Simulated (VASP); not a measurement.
# SnSe2 (P4_2/nmc) in VASP: notebook

SnSe2 is run at these levels: PBE; tasks: single point, relaxation of cell and atoms.

All numbers are computed with VASP 6.6.1; they aren't measurements. Logs are shortened: lines on timing, memory, paths and dates and some standing lists are left out, and cuts for length are marked.

### 1 The cell of the first run

It takes space group P4_2/nmc (No. 137, tetragonal). Conventional cell: a = 3.971 Å, b = 3.971 Å, c = 13.933 Å, α = 90.00°, β = 90.00°, γ = 90.00°. Sn (site symmetry -4m2) has 4 Se at 2.58 Å within 3.4 Å. Se (site symmetry 2mm) has 2 Sn at 2.58 Å within 3.4 Å.

### 2 Single point, PBE

The input, INCAR:

```
ALGO = Normal
EDIFF = 1E-6
ENCUT = 520
GGA = PE
ISIF = 2
ISMEAR = 0
LASPH = True
LCHARG = True
LELF = True
LREAL = False
LVHAR = True
LWAVE = False
NBANDS = 35
NELM = 100
PREC = Accurate
SIGMA = 0.1
```

The input, KPOINTS:

```
k-points
0
Gamma
  6 6 2
```

The input, POSCAR:

```
SnSe2
1.0
    3.9708945292      0.0000000000      0.0000000000
    0.0000000000      3.9708945292      0.0000000000
    0.0000000000      0.0000000000     13.9328949790
Sn Se
2 4
Direct
    0.0000000000      0.0000000000      0.5000000000
    0.5000000000      0.5000000000      0.0000000000
    0.0000000000      0.5000000000      0.8815706393
    0.0000000000      0.5000000000      0.3815706393
    0.5000000000      0.0000000000      0.6184293607
    0.5000000000      0.0000000000      0.1184293607
```

Potentials or basis: VASP PAW PBE potentials, release 64 (Sn_d, Se).

Command:

```
$ cat potpaw_PBE.64/Sn_d/POTCAR potpaw_PBE.64/Se/POTCAR > POTCAR
$ mpirun -np 1 vasp_std > vasp.out
```

OUTCAR:

```text
EDIFF = 1E-6
   ENCUT = 520
   GGA = PE
   ISIF = 2
   ISMEAR = 0
   LASPH = True
   LREAL = False
   NELM = 100
   PREC = Accurate

 ion  position               nearest neighbor table
   1  0.000  0.000  0.500-   4 2.58   5 2.58   4 2.58   5 2.58
   2  0.500  0.500  0.000-   3 2.58   6 2.58   6 2.58   3 2.58
   3  0.000  0.500  0.882-   2 2.58   2 2.58
   4  0.000  0.500  0.382-   1 2.58   1 2.58
   5  0.500  0.000  0.618-   1 2.58   1 2.58
   6  0.500  0.000  0.118-   2 2.58   2 2.58

  LATTYP: Found a simple tetragonal cell.
 ALAT       =     3.9708945292
 C/A-ratio  =     3.5087547344

  Lattice vectors:

 A1 = (   3.9708945292,   0.0000000000,   0.0000000000)
 A2 = (   0.0000000000,   3.9708945292,   0.0000000000)
 A3 = (   0.0000000000,   0.0000000000,  13.9328949790)

Analysis of symmetry for initial positions (statically):
=====================================================================
 Subroutine PRICEL returns:
 Original cell was already a primitive cell.

 Routine SETGRP: Setting up the symmetry group for a
 simple tetragonal supercell.

 Subroutine GETGRP returns: Found 16 space group operations
 (whereof  8 operations were pure point group operations)
 out of a pool of 16 trial point group operations.

The static configuration has the point symmetry D_2d.
 The point group associated with its full space group is D_4h.

Analysis of symmetry for dynamics (positions and initial velocities):
=====================================================================
 Subroutine PRICEL returns:
 Original cell was already a primitive cell.

 Routine SETGRP: Setting up the symmetry group for a
 simple tetragonal supercell.

 Subroutine GETGRP returns: Found 16 space group operations
 (whereof  8 operations were pure point group operations)
 out of a pool of 16 trial point group operations.

The dynamic configuration has the point symmetry D_2d.
 The point group associated with its full space group is D_4h.

 Subroutine INISYM returns: Found 16 space group operations
 (whereof  8 operations are pure point group operations),
 and found     1 'primitive' translations

----------------------------------------------------------------------------------------

                                     Primitive cell

  volume of cell :     219.6939

  direct lattice vectors                    reciprocal lattice vectors
     3.970894529  0.000000000  0.000000000     0.251832425  0.000000000  0.000000000
     0.000000000  3.970894529  0.000000000     0.000000000  0.251832425  0.000000000
     0.000000000  0.000000000 13.932894979     0.000000000  0.000000000  0.071772593

  length of vectors
     3.970894529  3.970894529 13.932894979     0.251832425  0.251832425  0.071772593

  position of ions in fractional coordinates (direct lattice)
     0.000000000  0.000000000  0.500000000
     0.500000000  0.500000000  0.000000000
     0.000000000  0.500000000  0.881570639
     0.000000000  0.500000000  0.381570639
     0.500000000  0.000000000  0.618429361
     0.500000000  0.000000000  0.118429361

  ion indices of the primitive-cell ions
   primitive index   ion index
                 1           1
                 2           2
                 3           3
                 4           4
                 5           5
                 6           6

----------------------------------------------------------------------------------------

 KPOINTS: k-points

Automatic generation of k-mesh.
 Grid dimensions read from file:
 generate k-points for:    6    6    2

 Generating k-lattice:

  Cartesian coordinates                     Fractional coordinates (reciprocal lattice)
     0.041972071  0.000000000  0.000000000     0.166666667  0.000000000  0.000000000
     0.000000000  0.041972071  0.000000000     0.000000000  0.166666667  0.000000000
     0.000000000  0.000000000  0.035886296     0.000000000  0.000000000  0.500000000

  Length of vectors
     0.041972071  0.041972071  0.035886296

  Shift w.r.t. Gamma in fractional coordinates (k-lattice)
     0.000000000  0.000000000  0.000000000

 Subroutine IBZKPT returns following result:
 ===========================================

 Found     20 irreducible k-points:

 Following reciprocal coordinates:
            Coordinates               Weight
  0.000000  0.000000  0.000000      1.000000
  0.166667  0.000000  0.000000      4.000000
  0.333333  0.000000  0.000000      4.000000
  0.500000  0.000000  0.000000      2.000000
  0.166667  0.166667  0.000000      4.000000
  0.333333  0.166667  0.000000      8.000000
[... 12 lines left out ...]
  0.500000  0.333333  0.500000      4.000000
  0.500000  0.500000  0.500000      1.000000
   k-points           NKPTS =     20   k-points in BZ     NKDIM =     20   number of bands    NBANDS=     35
   number of dos      NEDOS =    301   number of ions     NIONS =      6
   total plane-waves  NPLWV =  97200
   dimension x,y,z NGX =    30 NGY =   30 NGZ =  108
   dimension x,y,z NGXF=    60 NGYF=   60 NGZF=  216
   ions per type =               2   4
   NGX,Y,Z   is equivalent  to a cutoff of  12.56, 12.56, 12.89 a.u.
   NGXF,Y,Z  is equivalent  to a cutoff of  25.12, 25.12, 25.77 a.u.
 SYSTEM =  unknown system
   PREC   = accura    normal or accurate (medium, high low for compatibility)
   ISTART =      0    job   : 0-new  1-cont  2-samecut
   ICHARG =      2    charge: 1-file 2-atom 10-const
   ISPIN  =      1    spin polarized calculation?
   LNONCOLLINEAR =      F non collinear calculations
   LSORBIT =      F    spin-orbit coupling
   LASPH  =      T    aspherical Exc in radial PAW
   ENCUT  =  520.0 eV  38.22 Ry    6.18 a.u.   7.38  7.38 25.91*2*pi/ulx,y,z
   NELM   =    100;   NELMIN=  2; NELMDL= -5     # of ELM steps
   EDIFF  = 0.1E-05   stopping-criterion for ELM
   LREAL  =      F    real-space projection
   EDIFFG = 0.1E-04   stopping-criterion for IOM
   NSW    =      0    number of steps for IOM
   IBRION =     -1    ionic relax: 0-MD 1-quasi-New 2-CG
   NFREE  =      0    steps in history (QN), initial steepest desc. (CG)
   ISIF   =      2    stress and relaxation
   ISYM   =      2    0-nonsym 1-usesym 2-fastsym
   POTIM  = 0.5000    time-step for ionic-motion
   TEBEG  =    0.0;   TEEND  =   0.0 temperature during run
   PSTRESS=    0.0 pullay stress
   NELECT =      52.0000    total number of electrons
   NUPDOWN=      -1.0000    fix difference up-down
   EMIN   =  10.00;   EMAX   =-10.00  energy-range for DOS
   EFERMI =   0.00;   METHOD = LEGACY
   ISMEAR =     0;   SIGMA  =   0.10  broadening in eV -4-tet -1-fermi 0-gaus
   EFERMI_NEDOS =   21; number of points for ismear=-14 and -15
   IALGO  =     38    algorithm
   IMIX   =      4    mixing-type and parameters
     AMIX     =   0.40;   BMIX     =  1.00
     AMIX_MAG =   1.60;   BMIX_MAG =  1.00
  volume/ion in A,a.u.               =      36.62       247.09
  Fermi-wavevector in a.u.,A,eV,Ry     =   1.012675  1.913678 13.952909  1.025510
  Thomas-Fermi vector in A             =   2.145798
   LORBIT       =      0    0 simple, 1 ext, 2 COOP (PROOUT), +10 PAW based schemes
   GGA     = PE    functional components
   LHFCALC =     F    Hartree Fock is set to
   AEXX    =    0.0000 exact exchange contribution
   IVDW    =     0    specifies the selected vdW correction
   LEPSILON=     F    determine dielectric tensor
   LRPA    =     F    only Hartree local field effects (RPA)
 non-spin polarized calculation
 Gauss-broadening in eV      SIGMA  =   0.10
  energy-cutoff  :      520.00
  volume of cell :      219.69
 maximum number of plane-waves:      5980
 NGX is ok and might be reduce to    30
   NGX = 15   NGY = 15   NGZ = 51

 number of electron      51.9999989 magnetization

 Free energy of the ion-electron system (eV)
  ---------------------------------------------------
  ext. energy  EPLUGINS =         0.00000000
  ---------------------------------------------------
  free energy    TOTEN  =       -23.42515467 eV

  energy without entropy =      -23.42513648  energy(sigma->0) =      -23.42514557

 E-fermi :   1.7964     XC(G=0):  -7.7092

 val. band max:        1.5414022823   @ k =   0.5000   0.0000   0.0000
 cond. band min:       2.0095190123   @ k =   0.0000   0.0000   0.0000
 fundamental gap:      0.4681167301
 Fermi energy:         1.7964201618

 k-point     1 :       0.0000    0.0000    0.0000
  band No.  band energies     occupation
      1     -20.1806      2.00000
      2     -20.1806      2.00000
      3     -20.1450      2.00000
      4     -20.1450      2.00000
      5     -20.1450      2.00000
      6     -20.1450      2.00000
[... 27 lines left out ...]
     34       6.7884      0.00000
     35       6.7885      0.00000

 k-point     2 :       0.1667    0.0000    0.0000
  band No.  band energies     occupation
      1     -20.1754      2.00000
      2     -20.1754      2.00000
      3     -20.1498      2.00000
      4     -20.1498      2.00000
      5     -20.1448      2.00000
      6     -20.1448      2.00000
[... 27 lines left out ...]
     34       6.6421      0.00000
     35       7.4268      0.00000

 k-point     3 :       0.3333    0.0000    0.0000
  band No.  band energies     occupation
      1     -20.1735      2.00000
      2     -20.1735      2.00000
      3     -20.1524      2.00000
      4     -20.1524      2.00000
      5     -20.1442      2.00000
      6     -20.1442      2.00000
[... 27 lines left out ...]
     34       6.2620      0.00000
     35       8.3238      0.00000

 k-point     4 :       0.5000    0.0000    0.0000
  band No.  band energies     occupation
      1     -20.1773      2.00000
      2     -20.1773      2.00000
      3     -20.1499      2.00000
      4     -20.1499      2.00000
      5     -20.1438      2.00000
      6     -20.1438      2.00000
[... 27 lines left out ...]
     34       6.0347      0.00000
     35       8.4328      0.00000

 k-point     5 :       0.1667    0.1667    0.0000
  band No.  band energies     occupation
      1     -20.1713      2.00000
      2     -20.1713      2.00000
      3     -20.1528      2.00000
      4     -20.1528      2.00000
      5     -20.1445      2.00000
      6     -20.1445      2.00000
[... 486 lines left out ...]
 k-point    18 :       0.3333    0.3333    0.5000
  band No.  band energies     occupation
      1     -20.1717      2.00000
      2     -20.1717      2.00000
      3     -20.1681      2.00000
      4     -20.1681      2.00000
      5     -20.1234      2.00000
      6     -20.1234      2.00000
[... 27 lines left out ...]
     34       7.8445      0.00000
     35       8.1094      0.00000

 k-point    19 :       0.5000    0.3333    0.5000
  band No.  band energies     occupation
      1     -20.1760      2.00000
      2     -20.1760      2.00000
      3     -20.1693      2.00000
      4     -20.1693      2.00000
      5     -20.1171      2.00000
      6     -20.1171      2.00000
[... 27 lines left out ...]
     34       7.5766      0.00000
     35       8.1805      0.00000

 k-point    20 :       0.5000    0.5000    0.5000
  band No.  band energies     occupation
      1     -20.1756      2.00000
      2     -20.1756      2.00000
      3     -20.1756      2.00000
      4     -20.1756      2.00000
      5     -20.1086      2.00000
      6     -20.1086      2.00000
[... 27 lines left out ...]
     34       7.3927      0.00000
     35       8.7907      0.00000

------------------------ aborting loop because EDIFF is reached ----------------------------------------

  FORCE on cell =-STRESS in cart. coord.  units (eV):
  Direction    XX          YY          ZZ          XY          YZ          ZX
  --------------------------------------------------------------------------------------
  -------------------------------------------------------------------------------------
  Total       -0.1311867     -0.1311867     -0.1484328      0.0000000      0.0000000      0.0000000
  in kB       -0.9567143     -0.9567143     -1.0824863      0.0000000      0.0000000      0.0000000
  external PRESSURE =      -0.9986383 kB  Pullay stress =       0.0000000 kB

 VOLUME and BASIS-vectors are now :
 -----------------------------------------------------------------------------
  energy-cutoff  :      520.00
  volume of cell :      219.69
      direct lattice vectors                 reciprocal lattice vectors
     3.970894529  0.000000000  0.000000000     0.251832425  0.000000000  0.000000000
     0.000000000  3.970894529  0.000000000     0.000000000  0.251832425  0.000000000
     0.000000000  0.000000000 13.932894979     0.000000000  0.000000000  0.071772593

 POSITION                                       TOTAL-FORCE (eV/Angst)
 -----------------------------------------------------------------------------------
      0.00000      0.00000      6.96645         0.000000      0.000000      0.000000
      1.98545      1.98545      0.00000         0.000000     -0.000000      0.000000
      0.00000      1.98545     12.28283         0.000000      0.000000     -0.019653
      0.00000      1.98545      5.31638         0.000000      0.000000     -0.019653
      1.98545      0.00000      8.61651         0.000000     -0.000000      0.019653
      1.98545      0.00000      1.65006         0.000000      0.000000      0.019653
 -----------------------------------------------------------------------------------
    total drift:                                0.000000      0.000000      0.000000

  FREE ENERGIE OF THE ION-ELECTRON SYSTEM (eV)
  ---------------------------------------------------
  free  energy   TOTEN  =       -23.4251546699 eV

  energy  without entropy=      -23.4251364792  energy(sigma->0) =      -23.42514557
```

Wall time 81 s (1 thread of Intel Xeon 6975P-C (Granite Rapids), shared host); peak memory 0.36 GiB.

What came out:

* Free energy: -23.4252 eV
* Pressure: -0.1 GPa
* Largest force: 0.020 eV/Å
* Band gap on the k mesh: 0.47 eV (least direct gap 0.71 eV)

Forces in eV/Å, atoms in the order of the input:
```
Sn   0.000  0.000  0.000
Sn   0.000  0.000  0.000
Se   0.000  0.000 -0.020
Se   0.000  0.000 -0.020
Se   0.000  0.000  0.020
Se   0.000  0.000  0.020
```

Caveat: spin-orbit coupling is left out, which moves the levels of the heavy elements; this functional lacks dispersion, which binds the layers, so the pressure and a relaxed spacing across them are unreliable. A k mesh can miss the band edges.

### 3 Relaxation of cell and atoms, PBE

This run uses another cell than the first one, of 35.20 Å³/atom.

The input, INCAR:

```
SYSTEM = SnSe2
PREC = Accurate
ENCUT = 600
EDIFF = 1E-6
ISMEAR = 0
SIGMA = 0.1
LREAL = .False.
LASPH = .True.
NELM = 60
ALGO = Normal
ISIF = 3
LWAVE = .False.
LCHARG = .False.
GGA = PE
IBRION = 2
NSW = 80
EDIFFG = -0.05
```

The input, KPOINTS:

```
Automatic mesh
0
Gamma
  6 6 2
  0 0 0
```

The input, POSCAR:

```
SnSe2
1.0
    3.8524471397      0.0000000000      0.0000000000
    0.0000000000      3.8524471397      0.0000000000
    0.0000000000      0.0000000000     14.2295959263
Sn Se
2 4
Direct
    0.0000000000      0.0000000000      0.5000000000
    0.5000000000      0.5000000000      0.0000000000
    0.0000000000      0.5000000000      0.8903888694
    0.0000000000      0.5000000000      0.3903888694
    0.5000000000      0.0000000000      0.6096111306
    0.5000000000      0.0000000000      0.1096111306
```

Potentials or basis: VASP PAW PBE potentials, release 64 (Sn_d, Se).

Command:

```
$ cat potpaw_PBE.64/Sn_d/POTCAR potpaw_PBE.64/Se/POTCAR > POTCAR
$ mpirun -np 1 vasp_std > vasp.out
```

Run time: 3.6 min. Hardware: 1 thread of Intel Xeon 6975P-C (Granite Rapids), shared host; peak memory 0.43 GiB.

It converged, with:

```
Free energy                           : -23.4114 eV
Relaxed volume                        : 38.44 Å³/atom
Relaxed cell                          : a = 3.954 Å, b = 3.954 Å, c = 14.749 Å, α = 90.00°, β = 90.00°, γ = 90.00°
Space group after relaxing (to 0.1 Å) : P4_2/nmc (No. 137)
Energy gained by relaxing             : 70.2 meV/atom
Ionic steps                           : 4
Pressure after relaxing               : 0.0 GPa
Band gap on the k mesh                : 0.55 eV (least direct gap 0.83 eV)
```

Stress tensor (GPa, compression positive):
```
 0.11  0.00  0.00
 0.00  0.11  0.00
 0.00  0.00 -0.14
```

The path:
| step | energy change (eV) | largest force (eV/Å) | pressure (GPa) | volume (Å³) |
| --- | --- | --- | --- | --- |
| 1 | 0.0000 | 1.4557 | 5.54 | 211.19 |
| 2 | -0.1253 | 0.9720 | -3.19 | 250.55 |
| 3 | -0.4210 | 0.0228 | -0.07 | 231.05 |
| 4 | -0.4212 | 0.0015 | 0.02 | 230.64 |

Final structure:
```
CELL_PARAMETERS angstrom
3.95443 0.00000 0.00000
0.00000 3.95443 0.00000
0.00000 0.00000 14.74943
ATOMIC_POSITIONS crystal
Sn 0.00000 0.00000 0.50000
Sn 0.50000 0.50000 0.00000
Se 0.00000 0.50000 0.88772
Se 0.00000 0.50000 0.38772
Se 0.50000 0.00000 0.61228
Se 0.50000 0.00000 0.11228
```

Levels at points of the mesh, in eV from the valence-band top:
| k point | band 22 | band 23 | band 24 | band 25 | band 26 | band 27 | band 28 | band 29 | band 30 | band 31 |
| --- | --- | --- | --- | --- | --- | --- | --- | --- | --- | --- |
| (0.00, 0.00, 0.00) | -1.50 | -0.34 | -0.34 | -0.28 | -0.28 | 0.55 | 1.22 | 1.87 | 1.89 | 5.05 |
| (0.50, 0.00, 0.00) | -1.95 | -1.53 | -1.53 | 0.00 | 0.00 | 1.13 | 1.13 | 3.90 | 3.90 | 4.38 |
| (0.50, 0.50, 0.00) | -2.72 | -2.03 | -2.03 | -1.36 | -1.36 | 1.53 | 1.53 | 2.79 | 2.79 | 3.11 |
| (0.00, 0.00, 0.50) | -1.78 | -0.33 | -0.33 | -0.29 | -0.29 | 0.90 | 0.90 | 1.89 | 1.89 | 5.09 |
| (0.50, 0.00, 0.50) | -1.95 | -1.55 | -1.55 | 0.00 | 0.00 | 1.15 | 1.15 | 3.89 | 3.89 | 4.33 |
| (0.50, 0.50, 0.50) | -2.73 | -2.03 | -2.03 | -1.36 | -1.36 | 1.53 | 1.53 | 2.94 | 2.94 | 2.94 |

Caveat: spin-orbit coupling is left out, which moves the levels of the heavy elements; this functional lacks dispersion, which binds the layers, so the pressure and a relaxed spacing across them are unreliable. A k mesh can miss the band edges.
